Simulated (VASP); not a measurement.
# NaH: relaxation of cell and atoms with PBE

The system is NaH.

```xyz
4
Lattice="3.0303 0.0000 0.0000 -1.5152 2.6244 0.0000 0.0000 0.0000 4.9486" Properties=species:S:1:pos:R:3 pbc="T T T"
Na    0.0000    1.7496    0.0000
Na    1.5152    0.8748    2.4743
H     0.0000    1.7496    1.8557
H     1.5152    0.8748    4.3300
```

```json
{
  "Program": "VASP 6.6.1",
  "Task": "relaxation of cell and atoms",
  "Functional": "PBE",
  "Potentials or basis": "VASP PAW PBE potentials, release 64 (Na_sv, H)",
  "Cutoff": "1130 eV",
  "k mesh": "12 × 12 × 6",
  "Occupations": "fermi-dirac, width 0.02 eV",
  "Spin": "no spin polarisation",
  "Dipole correction": "no",
  "Further INCAR settings": "ALGO = Normal; EDIFF = 1e-07; IBRION = 2; EDIFFG = -0.005; NSW = 80; ISIF = 3"
}
```

The relaxed volume is 16.15 Å³/atom. The relaxed cell is a = 3.905 Å, b = 3.905 Å, c = 4.891 Å, α = 90.00°, β = 90.00°, γ = 120.00°, the space group after relaxing (to 0.1 Å) is P6_3/mmc (No. 194) and the energy gained by relaxing is 464.5 meV/atom. The ionic steps are 36 and the pressure after relaxing is 0.0 GPa. The band gap on the k mesh is 3.43 eV (least direct gap 4.15 eV).

The path:
```
step  energy change (eV)  largest force (eV/Å)  pressure (GPa)  volume (Å³)
   1              0.0000                0.0322           30.34        39.35
   2             -1.3310                0.0492            9.96        50.95
   3             -1.7148                0.0464            3.31        60.86
   4             -1.6574                0.0282           -3.58        84.38
   5             -1.8079                0.0395            0.28        69.68
   6             -1.8088                0.0388            0.02        70.64
   7             -1.8085                0.0381           -0.19        71.39
   8             -1.8095                0.0380           -0.12        71.11
   9             -1.8117                0.0390            0.09        70.27
  10             -1.8115                0.0477            0.52        68.60
  11             -1.8123                0.0430            0.31        69.43
  12             -1.8134                0.0384            0.26        69.55
  13             -1.8160                0.0259            0.13        69.89
  14             -1.8178                0.0090           -0.18        70.55
  15             -1.8185                0.0030           -0.08        70.03
  16             -1.8188                0.0032            0.04        69.44
  17             -1.8188                0.0041            0.06        69.34
  18             -1.8192                0.0021            0.06        69.14
  19             -1.8207                0.0241            0.01        68.52
  20             -1.8260                0.0810           -0.09        67.15
  21             -1.8191                0.1434            0.01        63.87
  22             -1.8256                0.1252           -0.10        66.41
  23             -1.8274                0.1591           -0.11        65.19
  24             -1.8270                0.1612           -0.10        65.01
  25             -1.8378                0.1240           -0.03        64.89
  26             -1.8503                0.0572            0.21        64.58
  27             -1.8508                0.0466            0.27        64.50
  28             -1.8524                0.0413            0.05        64.97
  29             -1.8534                0.0337           -0.29        65.72
  30             -1.8548                0.0291           -0.26        65.55
  31             -1.8577                0.0116           -0.15        65.04
  32             -1.8531                0.0516            0.18        64.01
  33             -1.8580                0.0038           -0.10        64.85
  34             -1.8581                0.0001           -0.08        64.78
  35             -1.8581                0.0013            0.05        64.51
  36             -1.8581                0.0009            0.00        64.60
```

Final structure:
```
CELL_PARAMETERS angstrom
3.90539 0.00000 0.00000
-1.95270 3.38217 0.00000
0.00000 0.00000 4.89060
ATOMIC_POSITIONS crystal
Na 0.33333 0.66667 0.93779
Na 0.66667 0.33333 0.43779
H 0.33333 0.66667 0.43721
H 0.66667 0.33333 0.93721
```

Levels at points of the mesh, in eV from the valence-band top:
| k point | band 7 | band 8 | band 9 | band 10 | band 11 | band 12 | band 13 | band 14 |
| --- | --- | --- | --- | --- | --- | --- | --- | --- |
| (0.00, 0.00, 0.00) | -22.17 | -22.16 | -3.32 | -0.04 | 4.79 | 8.14 | 10.63 | 10.82 |
| (0.50, 0.00, 0.00) | -22.18 | -22.17 | -1.44 | -0.55 | 3.95 | 7.51 | 7.61 | 7.88 |
| (0.00, 0.00, 0.50) | -22.18 | -22.18 | -2.03 | -2.03 | 7.00 | 7.00 | 11.35 | 11.35 |
| (0.50, 0.00, 0.50) | -22.17 | -22.17 | -0.78 | -0.78 | 4.02 | 4.02 | 8.64 | 8.64 |

Run time: 33 min on 1 thread of Intel(R) Xeon(R) Platinum 8488C (Sapphire Rapids) (shared host), peak memory 0.33 GiB.

Caveat: the volume moved by over 15 % at a fixed basis, so the end points are rough; the structure was generated, so it needn't be the stable form of NaH. A k mesh can miss the band edges.
